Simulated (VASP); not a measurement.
A run of VASP 6.6.1 is set up as follows.

File INCAR:

```
SYSTEM = AlNi
ALGO = Normal
EDIFF = 1E-6
ENCUT = 600
GGA = CA
GGA_COMPAT = .FALSE.
ISIF = 2
ISMEAR = 0
LASPH = .TRUE.
LCHARG = .FALSE.
LREAL = .FALSE.
LWAVE = .FALSE.
NBANDS = 14
NELM = 120
PREC = Accurate
SIGMA = 0.1
```

Contents of KPOINTS:

```
k-points
0
G
  14 14 14
  0 0 0
```

File POSCAR:

```
AlNi
1.0
    2.8323626036      0.0000000000      0.0000000000
    0.0000000000      2.8323626036      0.0000000000
    0.0000000000      0.0000000000      2.8323626036
Ni Al
1 1
Direct
    0.0000000000      0.0000000000      0.0000000000
    0.5000000000      0.5000000000      0.5000000000
```

Potentials or basis: VASP PAW LDA potentials, release 64 (Ni, Al).

Command:

```console
$ cat potpaw_LDA.64/Ni/POTCAR potpaw_LDA.64/Al/POTCAR > POTCAR
$ mpirun -np 1 vasp_std > vasp.out
```

(1) Predict the band gap on the k mesh.

(2) Predict the pressure.

Answers

(1) zero (an odd number of electrons rules out a gap without spin polarisation).

(2) 0.4 GPa.

A run of the LDA single point behind this (2 atoms in its input) took 17 s on one MPI rank of Intel Xeon 8481C. The host was shared with other jobs.
